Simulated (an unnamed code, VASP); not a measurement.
Two plane-wave programs on Hf4F3

Contents of INCAR:

```
ALGO = Normal
EDIFF = 1E-7
EDIFFG = -0.08
ENCUT = 600
GGA = PE
IBRION = 2
ISIF = 3
ISMEAR = 0
LASPH = T
LCHARG = F
LREAL = F
LWAVE = F
NELM = 60
NSW = 36
PREC = Accurate
SIGMA = 0.2
```

Contents of KPOINTS:

```
k-points
0
Gamma
  3 3 3
```

The input POSCAR:

```
Hf4F3
1.0
    4.9900375800      0.0000000000      0.0000000000
    0.0000000000      4.9900375800      0.0000000000
    0.0000000000      0.0000000000      4.9900375800
Hf F
4 3
Direct
    0.2842946100      0.7157053900      0.2842946100
    0.7157053900      0.2842946100      0.2842946100
    0.2842946100      0.2842946100      0.7157053900
    0.7157053900      0.7157053900      0.7157053900
    0.0000000000      0.0000000000      0.5000000000
    0.5000000000      0.0000000000      0.0000000000
    0.0000000000      0.5000000000      0.0000000000
```

Input for the unnamed code:

```yaml
crystal:
  lattice:
    - [4.99003758, 0.0, 0.0]
    - [0.0, 4.99003758, 0.0]
    - [0.0, 0.0, 4.99003758]
  atoms:
    - { symbol: Hf, position: [0.28429461, 0.71570539, 0.28429461] }
    - { symbol: Hf, position: [0.71570539, 0.28429461, 0.28429461] }
    - { symbol: Hf, position: [0.28429461, 0.28429461, 0.71570539] }
    - { symbol: Hf, position: [0.71570539, 0.71570539, 0.71570539] }
    - { symbol: F, position: [0.0, 0.0, 0.5] }
    - { symbol: F, position: [0.5, 0.0, 0.0] }
    - { symbol: F, position: [0.0, 0.5, 0.0] }
basis:
  ecutwfc: 420
kpoints:
  mp_grid: { grid: [3, 3, 3] }
hamiltonian:
  xc: pbe
scf:
  occupations: { method: gaussian, width: 0.2 }
  lower_state_search: "off"
output:
  forces: true
  stress: true
  eigenvalues: true
relax:
  adjacent_minimum: "off"
  f_tol: 0.08
  max_steps: 16
  cell: { stress_tol: 0.8 }
```

Change from the starting cell: species swapped into the Sn3As4 type (P-43m, No. 215).

Alike in both runs: task relaxation of cell and atoms; functional PBE; k mesh 3 × 3 × 3; occupations gaussian, width 0.2 eV; no spin polarisation.

|  | VASP | unnamed code |
| --- | --- | --- |
| version | VASP 6.6.1 | unnamed code |
| potentials or method | VASP PAW PBE potentials, release 64 (Hf_pv, F) | scalar-relativistic, plane waves, PAW |
| plane-wave cutoff (eV) | 600 | 420 |
| valence electrons in the cell | 61 | 125 |

```tsv
	VASP	unnamed code	unnamed code less VASP
gap on the k mesh at the Fermi level, each at its own relaxed structure (eV)	none	none	-
relaxed volume (Å³/atom)	17.53	17.81	+0.280
relaxed length of the cell vector where the two differ most in proportion (Å)	4.969	4.995	+0.0263
```

A gap of «none» marks a metal or a gap that the smearing closes. VASP's potentials hold 61 valence electrons a cell and the unnamed code's 125, so a difference there can come from the potentials and not from the codes.

The k mesh is coarse, so the values compare programs but aren't converged. Neither program's run includes spin-orbit coupling.

Time and hardware:

|  | unnamed code | VASP |
| --- | --- | --- |
| wall time | 8.7 s | not given |
| run on | 1 thread | 1 core |
| processor | AMD EPYC 9R45 (Zen 5) | Intel Xeon 6975P-C (Granite Rapids) |
| launch command | `dft run input.yaml --threads 1 --pin off --max-ram 2560MiB --backend cpu --events-out ev --progress --plain --runs-dir out` | `mpirun -np 1 vasp_std > vasp.out` |

Each time is that of a single run on a host shared with other jobs, which can slow it. The unnamed code's time covers its whole relaxation, of 6 steps. The unnamed code was a development build.
